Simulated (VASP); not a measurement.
# AlN (P6_3mc) in VASP: single point with PBEsol

Aim: the single point of AlN with PBEsol.

Program: VASP 6.6.1. These are calculated values, not measurements. Logs are shortened: lines on timing, memory, paths and dates and some standing lists are left out, and cuts for length are marked.

### Step 1. The cell of the first run

Symmetry: P6_3mc, No. 186, hexagonal system. Conventional cell: a = 3.646 Å, b = 3.646 Å, c = 5.992 Å, α = 90.00°, β = 90.00°, γ = 120.00°. Al (site symmetry 3m) has 4 N at 2.23 to 2.24 Å within 3.0 Å. N (site symmetry 3m) has 4 Al at 2.23 to 2.24 Å within 3.0 Å.

### Step 2. Single point, PBEsol (As replaced by N, lengths x 0.880, strained)

Input file INCAR:

```
SYSTEM = AlN
PREC = Accurate ; ENCUT = 600
EDIFF = 1E-6 ; ISMEAR = 0
SIGMA = 0.02 ; LREAL = .FALSE.
LASPH = .TRUE. ; NELM = 120
ALGO = Normal ; ISIF = 2
LWAVE = .FALSE. ; LCHARG = .FALSE.
GGA = PS ; NBANDS = 16
GGA_COMPAT = .FALSE.
```

Input file KPOINTS:

```
Automatic mesh
0
G
  12 12 6
  0 0 0
```

Input file POSCAR:

```
AlN
1.0
    3.6456974922      0.0000000000      0.0000000000
   -1.8228487461      3.1572666427      0.0000000000
    0.0000000000      0.0000000000      5.9915857562
Al N
2 2
Direct
    0.3333333300      0.6666666700      0.0006830000
    0.6666666700      0.3333333300      0.5006830000
    0.3333333300      0.6666666700      0.3753170000
    0.6666666700      0.3333333300      0.8753170000
```

Potentials or basis: VASP PAW PBE potentials, release 64 (Al, N).

Started as:

```sh
cat potpaw_PBE.64/Al/POTCAR potpaw_PBE.64/N/POTCAR > POTCAR
mpirun -np 1 vasp_std > vasp.out
```

OUTCAR:

```text
SYSTEM = AlN
   PREC = Accurate
   ENCUT = 600
   EDIFF = 1E-6
   ISMEAR = 0
   LREAL = .FALSE.
   LASPH = .TRUE.
   NELM = 120
   ISIF = 2
   GGA = PS

 ion  position               nearest neighbor table
   1  0.333  0.667  0.001-   4 2.23   4 2.23   4 2.23   3 2.24
   2  0.667  0.333  0.501-   3 2.23   3 2.23   3 2.23   4 2.24
   3  0.333  0.667  0.375-   2 2.23   2 2.23   2 2.23   1 2.24
   4  0.667  0.333  0.875-   1 2.23   1 2.23   1 2.23   2 2.24

  LATTYP: Found a hexagonal cell.
 ALAT       =     3.6456974922
 C/A-ratio  =     1.6434676133

  Lattice vectors:

 A1 = (   3.6456974922,   0.0000000000,   0.0000000000)
 A2 = (  -1.8228487461,   3.1572666427,   0.0000000000)
 A3 = (   0.0000000000,   0.0000000000,   5.9915857562)

Analysis of symmetry for initial positions (statically):
=====================================================================
 Subroutine PRICEL returns:
 Original cell was already a primitive cell.

 Routine SETGRP: Setting up the symmetry group for a
 hexagonal supercell.

 Subroutine GETGRP returns: Found 12 space group operations
 (whereof  6 operations were pure point group operations)
 out of a pool of 24 trial point group operations.

The static configuration has the point symmetry C_3v.
 The point group associated with its full space group is C_6v.

Analysis of symmetry for dynamics (positions and initial velocities):
=====================================================================
 Subroutine PRICEL returns:
 Original cell was already a primitive cell.

 Routine SETGRP: Setting up the symmetry group for a
 hexagonal supercell.

 Subroutine GETGRP returns: Found 12 space group operations
 (whereof  6 operations were pure point group operations)
 out of a pool of 24 trial point group operations.

The dynamic configuration has the point symmetry C_3v.
 The point group associated with its full space group is C_6v.

 Subroutine INISYM returns: Found 12 space group operations
 (whereof  6 operations are pure point group operations),
 and found     1 'primitive' translations

----------------------------------------------------------------------------------------

                                     Primitive cell

  volume of cell :      68.9658

  direct lattice vectors                    reciprocal lattice vectors
     3.645697492  0.000000000  0.000000000     0.274295934  0.158364832  0.000000000
[... 93 lines left out ...]
   NSW    =      0    number of steps for IOM
   IBRION =     -1    ionic relax: 0-MD 1-quasi-New 2-CG
   NFREE  =      0    steps in history (QN), initial steepest desc. (CG)
   ISIF   =      2    stress and relaxation
   ISYM   =      2    0-nonsym 1-usesym 2-fastsym
   POTIM  = 0.5000    time-step for ionic-motion
   TEBEG  =    0.0;   TEEND  =   0.0 temperature during run
   PSTRESS=    0.0 pullay stress
   NELECT =      16.0000    total number of electrons
   NUPDOWN=      -1.0000    fix difference up-down
   EMIN   =  10.00;   EMAX   =-10.00  energy-range for DOS
   EFERMI =   0.00;   METHOD = LEGACY
   ISMEAR =     0;   SIGMA  =   0.02  broadening in eV -4-tet -1-fermi 0-gaus
   EFERMI_NEDOS =   21; number of points for ismear=-14 and -15
   IALGO  =     38    algorithm
   IMIX   =      4    mixing-type and parameters
     AMIX     =   0.40;   BMIX     =  1.00
     AMIX_MAG =   1.60;   BMIX_MAG =  1.00
  volume/ion in A,a.u.               =      17.24       116.35
  Fermi-wavevector in a.u.,A,eV,Ry     =   1.005936  1.900943 13.767829  1.011907
  Thomas-Fermi vector in A             =   2.138647
   LORBIT       =      0    0 simple, 1 ext, 2 COOP (PROOUT), +10 PAW based schemes
   GGA     = PS    functional components
   LHFCALC =     F    Hartree Fock is set to
   AEXX    =    0.0000 exact exchange contribution
   IVDW    =     0    specifies the selected vdW correction
   LEPSILON=     F    determine dielectric tensor
   LRPA    =     F    only Hartree local field effects (RPA)
 non-spin polarized calculation
 Gauss-broadening in eV      SIGMA  =   0.02
  energy-cutoff  :      600.00
  volume of cell :       68.97
 maximum number of plane-waves:      2364
 NGX is ok and might be reduce to    30
   NGX = 15   NGY = 15   NGZ = 23

 number of electron      16.0000001 magnetization

 Free energy of the ion-electron system (eV)
  ---------------------------------------------------
  ext. energy  EPLUGINS =         0.00000000
  ---------------------------------------------------
  free energy    TOTEN  =       -26.59769189 eV

  energy without entropy =      -26.59769189  energy(sigma->0) =      -26.59769189

 E-fermi :   2.1106     XC(G=0):  -9.0954

 val. band max:        2.0252604198   @ k =   0.0000   0.0000   0.0000
 cond. band min:       2.5297909410   @ k =   0.0000   0.0000   0.0000
 fundamental gap:      0.5045305212
 Fermi energy:         2.1105942691

 k-point     1 :       0.0000    0.0000    0.0000
  band No.  band energies     occupation
      1     -10.6328      2.00000
      2      -9.7298      2.00000
      3      -2.2003      2.00000
      4       1.5728      2.00000
      5       1.5728      2.00000
      6       1.9662      2.00000
[... 433 lines left out ...]
      3      -1.5993      2.00000
      4      -1.0196      2.00000
      5      -0.2448      2.00000
      6       0.9663      2.00000
[... 8 lines left out ...]
     15      10.7275      0.00000
     16      11.8277      0.00000

 [... further k-points ...]

------------------------ aborting loop because EDIFF is reached ----------------------------------------

  FORCE on cell =-STRESS in cart. coord.  units (eV):
  Direction    XX          YY          ZZ          XY          YZ          ZX
  --------------------------------------------------------------------------------------
  -------------------------------------------------------------------------------------
  Total      -15.3930623    -15.3930623    -16.0835983      0.0000000      0.0000000      0.0000000
  in kB     -357.6036468   -357.6036468   -373.6458206      0.0000000      0.0000000      0.0000000
  external PRESSURE =    -362.9510381 kB  Pullay stress =       0.0000000 kB

 VOLUME and BASIS-vectors are now :
 -----------------------------------------------------------------------------
  energy-cutoff  :      600.00
  volume of cell :       68.97
      direct lattice vectors                 reciprocal lattice vectors
     3.645697492  0.000000000  0.000000000     0.274295934  0.158364832  0.000000000
    -1.822848746  3.157266643  0.000000000     0.000000000  0.316729663  0.000000000
     0.000000000  0.000000000  5.991585756     0.000000000  0.000000000  0.166900724

 POSITION                                       TOTAL-FORCE (eV/Angst)
 -----------------------------------------------------------------------------------
     -0.00000      2.10484      0.00409        -0.000000     -0.000000     -0.158096
      1.82285      1.05242      2.99989        -0.000000     -0.000000     -0.158096
     -0.00000      2.10484      2.24874         0.000000      0.000000      0.158096
      1.82285      1.05242      5.24454         0.000000     -0.000000      0.158096
 -----------------------------------------------------------------------------------
    total drift:                               -0.000010      0.000006      0.001008

  FREE ENERGIE OF THE ION-ELECTRON SYSTEM (eV)
  ---------------------------------------------------
  free  energy   TOTEN  =       -26.5976918886 eV

  energy  without entropy=      -26.5976918886  energy(sigma->0) =      -26.59769189
```

OSZICAR:

```text
N       E                     dE             d eps       ncg     rms          rms(c)
DAV:   1     0.466091165274E+02    0.46609E+02   -0.70677E+03  2432   0.942E+02
DAV:   2    -0.241908821527E+02   -0.70800E+02   -0.62883E+02  3528   0.169E+02
DAV:   3    -0.299202652449E+02   -0.57294E+01   -0.56887E+01  3168   0.520E+01
DAV:   4    -0.299784065171E+02   -0.58141E-01   -0.58130E-01  2912   0.574E+00
DAV:   5    -0.299793114237E+02   -0.90491E-03   -0.90485E-03  3224   0.721E-01    0.963E+00
DAV:   6    -0.268066989146E+02    0.31726E+01   -0.10442E+01  3144   0.216E+01    0.448E+00
DAV:   7    -0.266533310592E+02    0.15337E+00   -0.69362E-01  2528   0.615E+00    0.250E+00
DAV:   8    -0.266217760577E+02    0.31555E-01   -0.35618E-01  3072   0.474E+00    0.152E+00
DAV:   9    -0.265978683724E+02    0.23908E-01   -0.42418E-02  2984   0.155E+00    0.516E-01
DAV:  10    -0.265976863370E+02    0.18204E-03   -0.68663E-03  3008   0.557E-01    0.842E-02
DAV:  11    -0.265977116144E+02   -0.25277E-04   -0.61263E-05  3048   0.556E-02    0.762E-02
DAV:  12    -0.265976944106E+02    0.17204E-04   -0.26495E-05  3144   0.415E-02    0.187E-02
DAV:  13    -0.265976920799E+02    0.23307E-05   -0.90645E-06  2992   0.208E-02    0.170E-03
DAV:  14    -0.265976918886E+02    0.19135E-06   -0.11902E-07  1640   0.271E-03
   1 F= -.26597692E+02 E0= -.26597692E+02  d E =-.324152E-12
```

Wall time 80 s (1 thread of Intel Xeon 6975P-C, shared host); peak memory 0.25 GiB.

Results:

| Property | Result |
| --- | --- |
| Free energy | -26.5977 eV |
| Pressure | -36.3 GPa |
| Largest force | 0.158 eV/Å |
| Band gap on the k mesh | 0.50 eV, direct |

Forces on the atoms (eV/Å):
```
Al   0.000  0.000 -0.158
Al   0.000  0.000 -0.158
N    0.000  0.000  0.158
N    0.000  0.000  0.158
```

Caveat: the cell differs from its parent crystal (As replaced by N, lengths x 0.880, strained); the PAW data sets were made with another functional, which shifts forces and pressure a little.
